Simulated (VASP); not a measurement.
Write the native input for VASP 6.6.1 that does the following.

| Property | Result |
| --- | --- |
| Task | relaxation of cell and atoms |
| Functional | PBE |
| Potentials or basis | VASP PAW PBE potentials, release 64 (Cd, Se) |
| Cutoff | 500 eV |
| k mesh | 4 × 4 × 3 |
| Occupations | gaussian, width 0.01 eV |
| Spin | no spin polarisation |
| Dipole correction | no |
| Further INCAR settings | ALGO = Normal; EDIFF = 1e-07; IBRION = 2; EDIFFG = -0.02; NSW = 50; ISIF = 3 |

The structure of CdSe lies in POSCAR:

```
CdSe
1.0
    4.3000000000      0.0000000000      0.0000000000
   -2.1500000000      3.7239100000      0.0000000000
    0.0000000000      0.0000000000      7.0200000000
Cd Se
2 2
Direct
    0.3333333333      0.6666666667      0.0000000000
    0.6666666667      0.3333333333      0.5000000000
    0.3333333333      0.6666666667      0.3850000000
    0.6666666667      0.3333333333      0.8850000000
```

These files were run (other wordings do the same):

INCAR

```
SYSTEM = CdSe
  PREC = Accurate
  ENCUT = 500
  EDIFF = 1E-7
  ISMEAR = 0
  SIGMA = 0.01
  LREAL = .False.
  LASPH = .True.
  NELM = 120
  ALGO = Normal
  ISIF = 3
  LWAVE = .False.
  LCHARG = .False.
  GGA = PE
  IBRION = 2
  NSW = 50
  EDIFFG = -0.02
  GGA_COMPAT = .False.
  NELMIN = 4
```

KPOINTS

```
Automatic mesh
0
Gamma
  4 4 3
  0 0 0
```

Potentials or basis: VASP PAW PBE potentials, release 64 (Cd, Se).

Command:

```bash
$ cat potpaw_PBE.64/Cd/POTCAR potpaw_PBE.64/Se/POTCAR > POTCAR
$ mpirun -np 1 vasp_std > vasp.out
```

It gave:

```yaml
Relaxed_volume: 29.90 Å³/atom
Relaxed_cell: a = 4.395 Å, b = 4.395 Å, c = 7.149 Å, α = 90.00°, β = 90.00°, γ = 120.00°
Space_group_after_relaxing_to_0.1_Å: P6_3mc (No. 186)
Energy_gained_by_relaxing: 23.8 meV/atom
Ionic_steps: 8
Pressure_after_relaxing: 0.1 GPa
Largest_force_after_relaxing: 0.009 eV/Å
Band_gap_on_the_k_mesh: 0.53 eV
```

Caveat: the k points lie up to 0.41 Å⁻¹ apart in the final cell; semilocal functionals underestimate gaps, and a narrow one can read as zero.

Wall time 4.3 min on 1 thread of Intel Xeon 8259CL, with other jobs on the host, peak memory 0.24 GiB.
